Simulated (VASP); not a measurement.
# MoS2 (R3m) in VASP: notebook

MoS2 is run at these levels: PBE; tasks: single point.

Everything below comes from runs of VASP 6.6.1. Logs are shortened: lines on timing, memory, paths and dates and some standing lists are left out, and cuts for length are marked.

**1. The cell of the first run**

Symmetry: R3m, No. 160, trigonal system. Conventional cell: a = 3.160 Å, b = 3.160 Å, c = 18.450 Å, α = 90.00°, β = 90.00°, γ = 120.00°. Within 3.2 Å of Mo (site symmetry 3m) lie 6 S at 2.39 Å and 6 Mo at 3.16 Å. Within 3.2 Å of S (site symmetry 3m) lie 3 Mo at 2.39 Å and 7 S at 3.08 to 3.16 Å. Within 3.2 Å of S (site symmetry 3m) lie 3 Mo at 2.39 Å and 7 S at 3.08 to 3.16 Å.

**2. Single point, PBE**

INCAR

```
SYSTEM = MoS2
  ALGO = Normal
  EDIFF = 1E-6
  ENCUT = 500
  GGA = PE
  GGA_COMPAT = .False.
  ISIF = 2
  ISMEAR = 1
  LASPH = .True.
  LCHARG = .False.
  LREAL = .False.
  LWAVE = .False.
  NBANDS = 20
  NELM = 120
  PREC = Accurate
  SIGMA = 0.025
```

KPOINTS

```
k-points
0
Gamma
  8 8 8
  0 0 0
```

POSCAR

```
MoS2
1.0
    1.5800000000      0.9122130000      6.1500000000
   -1.5800000000      0.9122130000      6.1500000000
    0.0000000000     -1.8244270000      6.1500000000
Mo S
1 2
Direct
    0.0000000000      0.0000000000      0.0000000000
    0.2500000000      0.2500000000      0.2500000000
    0.4170000000      0.4170000000      0.4170000000
```

Potentials or basis: VASP PAW PBE potentials, release 64 (Mo_sv, S).

The run is started by

```
cat potpaw_PBE.64/Mo_sv/POTCAR potpaw_PBE.64/S/POTCAR > POTCAR
mpirun -np 1 vasp_std > vasp.out
```

OUTCAR:

```text
SYSTEM = MoS2
   EDIFF = 1E-6
   ENCUT = 500
   GGA = PE
   ISIF = 2
   ISMEAR = 1
   LASPH = .True.
   LREAL = .False.
   NELM = 120
   PREC = Accurate

 ion  position               nearest neighbor table
   1  0.000  0.000  0.000-   2 2.39   2 2.39   2 2.39   3 2.39   3 2.39   3 2.39
   2  0.250  0.250  0.250-   1 2.39   1 2.39   1 2.39
   3  0.417  0.417  0.417-   1 2.39   1 2.39   1 2.39

  LATTYP: Found a trigonal (rhomboedric) cell.
 ALAT       =     6.4149070576
 COS(alpha) =     0.8786713312

  Lattice vectors:

 A1 = (   1.5800000000,   0.9122130000,   6.1500000000)
 A2 = (  -1.5800000000,   0.9122130000,   6.1500000000)
 A3 = (   0.0000000000,  -1.8244270000,   6.1500000000)

Analysis of symmetry for initial positions (statically):
=====================================================================
 Subroutine PRICEL returns:
 Original cell was already a primitive cell.

 Routine SETGRP: Setting up the symmetry group for a
 trigonal (rhombohedral) supercell.

 Subroutine GETGRP returns: Found  6 space group operations
 (whereof  6 operations were pure point group operations)
 out of a pool of 12 trial point group operations.

The static configuration has the point symmetry C_3v.

Analysis of symmetry for dynamics (positions and initial velocities):
=====================================================================
 Subroutine PRICEL returns:
 Original cell was already a primitive cell.

 Routine SETGRP: Setting up the symmetry group for a
 trigonal (rhombohedral) supercell.

 Subroutine GETGRP returns: Found  6 space group operations
 (whereof  6 operations were pure point group operations)
 out of a pool of 12 trial point group operations.

The dynamic configuration has the point symmetry C_3v.

 Subroutine INISYM returns: Found  6 space group operations
 (whereof  6 operations are pure point group operations),
 and found     1 'primitive' translations

----------------------------------------------------------------------------------------

                                     Primitive cell

  volume of cell :      53.1839

  direct lattice vectors                    reciprocal lattice vectors
     1.580000000  0.912213000  6.150000000     0.316455696  0.182705800  0.054200552
    -1.580000000  0.912213000  6.150000000    -0.316455696  0.182705800  0.054200552
     0.000000000 -1.824427000  6.150000000     0.000000000 -0.365411600  0.054200522

  length of vectors
     6.414907058  6.414907058  6.414907161     0.369409416  0.369409416  0.369409439

  position of ions in fractional coordinates (direct lattice)
     0.000000000  0.000000000  0.000000000
     0.250000000  0.250000000  0.250000000
     0.417000000  0.417000000  0.417000000

  ion indices of the primitive-cell ions
   primitive index   ion index
                 1           1
                 2           2
                 3           3

----------------------------------------------------------------------------------------

 KPOINTS: k-points

Automatic generation of k-mesh.
 Grid dimensions read from file:
 generate k-points for:    8    8    8

 Generating k-lattice:

  Cartesian coordinates                     Fractional coordinates (reciprocal lattice)
     0.039556962  0.022838225  0.006775069     0.125000000 -0.000000000  0.000000000
    -0.039556962  0.022838225  0.006775069    -0.000000000  0.125000000  0.000000000
     0.000000000 -0.045676450  0.006775065     0.000000000  0.000000000  0.125000000

  Length of vectors
     0.046176177  0.046176177  0.046176180

  Shift w.r.t. Gamma in fractional coordinates (k-lattice)
     0.000000000  0.000000000  0.000000000

 Subroutine IBZKPT returns following result:
 ===========================================

 Found     65 irreducible k-points:

 Following reciprocal coordinates:
            Coordinates               Weight
  0.000000  0.000000  0.000000      1.000000
  0.125000  0.000000  0.000000      6.000000
  0.250000  0.000000  0.000000      6.000000
  0.375000  0.000000  0.000000      6.000000
  0.500000  0.000000  0.000000      3.000000
  0.125000  0.125000  0.000000      6.000000
[... 16 lines left out ...]
  0.250000  0.125000  0.125000      6.000000
  0.375000  0.125000  0.125000      6.000000
 [... further k-points ...]
   k-points           NKPTS =     65   k-points in BZ     NKDIM =     65   number of bands    NBANDS=     20
   number of dos      NEDOS =    301   number of ions     NIONS =      3
   total plane-waves  NPLWV = 110592
   dimension x,y,z NGX =    48 NGY =   48 NGZ =   48
   dimension x,y,z NGXF=    96 NGYF=   96 NGZF=   96
   ions per type =               1   2
   NGX,Y,Z   is equivalent  to a cutoff of  12.44, 12.44, 12.44 a.u.
   NGXF,Y,Z  is equivalent  to a cutoff of  24.88, 24.88, 24.88 a.u.
 SYSTEM =  MoS2
   PREC   = accura    normal or accurate (medium, high low for compatibility)
   ISTART =      0    job   : 0-new  1-cont  2-samecut
   ICHARG =      2    charge: 1-file 2-atom 10-const
   ISPIN  =      1    spin polarized calculation?
   LNONCOLLINEAR =      F non collinear calculations
   LSORBIT =      F    spin-orbit coupling
   LASPH  =      T    aspherical Exc in radial PAW
   ENCUT  =  500.0 eV  36.75 Ry    6.06 a.u.  11.70 11.70 11.70*2*pi/ulx,y,z
   NELM   =    120;   NELMIN=  2; NELMDL= -5     # of ELM steps
   EDIFF  = 0.1E-05   stopping-criterion for ELM
   LREAL  =      F    real-space projection
[... 7 lines left out ...]
   TEBEG  =    0.0;   TEEND  =   0.0 temperature during run
   PSTRESS=    0.0 pullay stress
   NELECT =      26.0000    total number of electrons
   NUPDOWN=      -1.0000    fix difference up-down
   EMIN   =  10.00;   EMAX   =-10.00  energy-range for DOS
   EFERMI =   0.00;   METHOD = LEGACY
   ISMEAR =     1;   SIGMA  =   0.03  broadening in eV -4-tet -1-fermi 0-gaus
   EFERMI_NEDOS =   21; number of points for ismear=-14 and -15
   IALGO  =     38    algorithm
   IMIX   =      4    mixing-type and parameters
     AMIX     =   0.40;   BMIX     =  1.00
     AMIX_MAG =   1.60;   BMIX_MAG =  1.00
  volume/ion in A,a.u.               =      17.73       119.63
  Fermi-wavevector in a.u.,A,eV,Ry     =   1.289652  2.437090 22.629253  1.663203
  Thomas-Fermi vector in A             =   2.421532
   LORBIT       =      0    0 simple, 1 ext, 2 COOP (PROOUT), +10 PAW based schemes
   GGA     = PE    functional components
   LHFCALC =     F    Hartree Fock is set to
   AEXX    =    0.0000 exact exchange contribution
   IVDW    =     0    specifies the selected vdW correction
   LEPSILON=     F    determine dielectric tensor
   LRPA    =     F    only Hartree local field effects (RPA)
 non-spin polarized calculation
 Methfessel and Paxton  Order N= 1 SIGMA  =   0.03
  energy-cutoff  :      500.00
  volume of cell :       53.18
 maximum number of plane-waves:      1363
   NGX = 23   NGY = 23   NGZ = 23

 number of electron      25.9999998 magnetization

 Free energy of the ion-electron system (eV)
  ---------------------------------------------------
  ext. energy  EPLUGINS =         0.00000000
  ---------------------------------------------------
  free energy    TOTEN  =       -21.78922653 eV

  energy without entropy =      -21.78922937  energy(sigma->0) =      -21.78922748

 E-fermi :   7.6771     XC(G=0): -10.8262

 val. band max:        7.6560560433   @ k =   0.5000   0.5000   0.5000
 cond. band min:       8.6965387517   @ k =  -0.2500   0.1250  -0.0000
 fundamental gap:      1.0404827084
 Fermi energy:         7.6771026999

 k-point     1 :       0.0000    0.0000    0.0000
  band No.  band energies     occupation
      1     -53.9099      2.00000
      2     -28.0758      2.00000
      3     -27.8482      2.00000
      4     -27.8482      2.00000
      5      -7.4610      2.00000
      6      -5.7412      2.00000
[... 12 lines left out ...]
     19      15.7987      0.00000
     20      16.1582      0.00000

 k-point     2 :       0.1250    0.0000    0.0000
  band No.  band energies     occupation
      1     -53.9038      2.00000
      2     -28.0637      2.00000
      3     -27.9093      2.00000
      4     -27.8620      2.00000
      5      -7.2205      2.00000
      6      -5.6689      2.00000
[... 12 lines left out ...]
     19      16.2187      0.00000
     20      16.6850      0.00000

 k-point     3 :       0.2500    0.0000    0.0000
  band No.  band energies     occupation
      1     -53.8891      2.00000
      2     -28.0543      2.00000
      3     -28.0344      2.00000
      4     -27.8952      2.00000
      5      -6.5823      2.00000
      6      -5.4777      2.00000
[... 12 lines left out ...]
     19      15.9189      0.00000
     20      16.6053      0.00000

 k-point     4 :       0.3750    0.0000    0.0000
  band No.  band energies     occupation
      1     -53.8743      2.00000
      2     -28.1961      2.00000
      3     -28.0050      2.00000
      4     -27.9282      2.00000
      5      -5.8197      2.00000
      6      -5.2587      2.00000
[... 12 lines left out ...]
     19      14.7642      0.00000
     20      15.2626      0.00000

 k-point     5 :       0.5000    0.0000    0.0000
  band No.  band energies     occupation
      1     -53.8682      2.00000
      2     -28.2539      2.00000
      3     -27.9927      2.00000
      4     -27.9418      2.00000
      5      -5.4397      2.00000
      6      -5.1622      2.00000
[... 12 lines left out ...]
     19      14.4823      0.00000
     20      15.1084      0.00000
[... 353 lines left out ...]
      6      -5.2665      2.00000
[... 12 lines left out ...]
     19      14.8850      0.00000
     20      15.6381      0.00000

 k-point    22 :       0.1250    0.1250    0.1250
  band No.  band energies     occupation
      1     -53.9099      2.00000
      2     -28.0758      2.00000
      3     -27.8482      2.00000
      4     -27.8482      2.00000
      5      -7.4318      2.00000
      6      -5.7971      2.00000
[... 12 lines left out ...]
     19      15.8641      0.00000
     20      16.3123      0.00000

 k-point    23 :       0.2500    0.1250    0.1250
  band No.  band energies     occupation
      1     -53.9038      2.00000
      2     -28.0637      2.00000
      3     -27.9093      2.00000
      4     -27.8620      2.00000
      5      -7.1742      2.00000
      6      -5.7508      2.00000
[... 12 lines left out ...]
     19      16.3789      0.00000
     20      16.7601      0.00000

 k-point    24 :       0.3750    0.1250    0.1250
  band No.  band energies     occupation
      1     -53.8891      2.00000
      2     -28.0543      2.00000
      3     -28.0344      2.00000
      4     -27.8953      2.00000
      5      -6.5278      2.00000
      6      -5.5582      2.00000
[... 12 lines left out ...]
     19      16.1498      0.00000
     20      16.3396      0.00000

 [... further k-points ...]
[... 5 lines left out ...]
  --------------------------------------------------------------------------------------
  -------------------------------------------------------------------------------------
  Total        1.4729175      1.4729172      2.2487897     -0.0000000     -0.0000001      0.0000000
  in kB       44.3720140     44.3720050     67.7453595     -0.0000000     -0.0000037      0.0000000
  external PRESSURE =      52.1631262 kB  Pullay stress =       0.0000000 kB

 VOLUME and BASIS-vectors are now :
 -----------------------------------------------------------------------------
  energy-cutoff  :      500.00
  volume of cell :       53.18
      direct lattice vectors                 reciprocal lattice vectors
     1.580000000  0.912213000  6.150000000     0.316455696  0.182705800  0.054200552
    -1.580000000  0.912213000  6.150000000    -0.316455696  0.182705800  0.054200552
     0.000000000 -1.824427000  6.150000000     0.000000000 -0.365411600  0.054200522

 POSITION                                       TOTAL-FORCE (eV/Angst)
 -----------------------------------------------------------------------------------
      0.00000      0.00000      0.00000         0.000000     -0.000000      0.086717
      0.00000     -0.00000      4.61250         0.000000      0.000000     -0.506818
      0.00000     -0.00000      7.69365         0.000000     -0.000000      0.420101
 -----------------------------------------------------------------------------------
    total drift:                                0.000000     -0.000003      0.000071

  FREE ENERGIE OF THE ION-ELECTRON SYSTEM (eV)
  ---------------------------------------------------
  free  energy   TOTEN  =       -21.7892265347 eV

  energy  without entropy=      -21.7892293667  energy(sigma->0) =      -21.78922748
```

Run time: 5.1 min. Hardware: 1 thread of Intel Xeon 8481C, shared host; peak memory 0.34 GiB.

Results:

```
Free energy            : -21.7892 eV
Pressure               : 5.2 GPa
Largest force          : 0.507 eV/Å
Band gap on the k mesh : 1.04 eV (least direct gap 2.03 eV)
```

Forces in eV/Å, atoms in the order of the input:
```
Mo   0.000  0.000  0.087
S    0.000  0.000 -0.507
S    0.000  0.000  0.420
```

Caveat: the cell stands under pressure. Expect the measured gap to be larger: semilocal functionals such as PBE lack the derivative discontinuity.

(Part 1 of 2 ends here.)
